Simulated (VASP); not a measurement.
A run of VASP 6.6.1:

Contents of POSCAR:

```
BiAu2
1.0
    0.0000000000      4.0914832689      4.0914832689
    4.0914832689      0.0000000000      4.0914832689
    4.0914832689      4.0914832689      0.0000000000
Bi Au
2 4
Direct
    0.0000000000      0.0000000000      0.0000000000
    0.2500000000      0.2500000000      0.2500000000
    0.6250000000      0.6250000000      0.6250000000
    0.1250000000      0.6250000000      0.6250000000
    0.6250000000      0.6250000000      0.1250000000
    0.6250000000      0.1250000000      0.6250000000
```

File INCAR.step1:

```
ALGO     = Normal         # electronic algorithm
EDIFF    = 1E-4           # SCF threshold, eV
ENCUT    = 520            # plane-wave cutoff, eV
GGA      = PE             # functional
ISMEAR   = 0              # smearing method
LASPH    = True           # aspherical terms in the spheres
LCHARG   = False          # write CHGCAR
LREAL    = False          # projectors in reciprocal space
LWAVE    = True           # write WAVECAR
NBANDS   = 46             # bands
NELM     = 80             # most SCF steps
PREC     = Accurate       # precision mode
SIGMA    = 0.1            # smearing width, eV
```

INCAR.step2

```
ALGO     = Normal         # electronic algorithm
EDIFF    = 1E-6           # SCF threshold, eV
ENCUT    = 520            # plane-wave cutoff, eV
ISIF     = 2              # what is computed and relaxed
ISMEAR   = 0              # smearing method
ISTART   = 1            
LASPH    = True           # aspherical terms in the spheres
LCHARG   = False          # write CHGCAR
LMIXTAU  = True         
LREAL    = False          # projectors in reciprocal space
LWAVE    = False          # write WAVECAR
METAGGA  = R2SCAN         # meta-GGA
NBANDS   = 46             # bands
NELM     = 80             # most SCF steps
PREC     = Accurate       # precision mode
SIGMA    = 0.1            # smearing width, eV
```

The input KPOINTS:

```
k-points
0
Gamma
  8 8 8
```

Potentials or basis: VASP PAW PBE potentials, release 64 (Bi_d, Au).

Run with:

```sh
$ cat potpaw_PBE.64/Bi_d/POTCAR potpaw_PBE.64/Au/POTCAR > POTCAR
$ cp INCAR.step1 INCAR
$ mpirun -np 1 vasp_std > vasp.out
$ cp INCAR.step2 INCAR
$ mpirun -np 1 vasp_std > vasp.out
```

Hardware: 1 thread of Intel(R) Xeon(R) 6975P-C (Granite Rapids) (shared host).

Estimate the wall time of this run.

Wall time 5.1 min on 1 thread of Intel(R) Xeon(R) 6975P-C (Granite Rapids), on a shared host, peak memory 0.44 GiB. Counts: k points 29.
